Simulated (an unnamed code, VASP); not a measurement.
# GaP: VASP beside the unnamed code

```
Ga P
1.0
     0.00000    2.72540    2.64364
     2.72540    0.00000    2.64364
     2.72540    2.72540    0.00000
Ga P
1 1
Direct
  0.00000 0.00000 0.00000
  0.25000 0.25000 0.25000
```

Change from the starting cell: uniaxial_z strain -3.0%.

Alike in both runs: task single point; functional HSE06; k mesh 6 × 6 × 6; no spin polarisation.

|  | VASP | unnamed code |
| --- | --- | --- |
| version | VASP 6.6.1 | unnamed code |
| potentials or method | VASP PAW PBE potentials, release 64 (Ga_d, P) | plane waves, PAW |
| plane-wave cutoff (eV) | 520 | 420 |
| occupations | gaussian, width 0.01 eV | fixed |
| valence electrons in the cell | 18 | 18 |

The unnamed code gave:

| Item | Value |
| --- | --- |
| gap on the k mesh at the Fermi level (eV) | 1.96 |
| pressure (GPa) | 3.7 |
| traceless stress, the component that is largest in VASP (GPa) | 1.56 |

Problem. What did VASP give for the same quantities?

Solution. gap on the k mesh at the Fermi level (eV): 1.97; pressure (GPa): 3.4; traceless stress, the component that is largest in VASP (GPa): 1.57.

The unnamed code's warnings: stress exchange threshold loose, stress scf threshold loose.

Cost of the runs:

- unnamed code: 20 s of wall time on 1 NVIDIA H100 GPU, with 2 threads of an AMD EPYC 7R13 (Zen 3).

Each run was timed once on a shared host, so it is rough. A time includes anything else that the run computed. The unnamed code was a development build. These times show the scale of the cost.
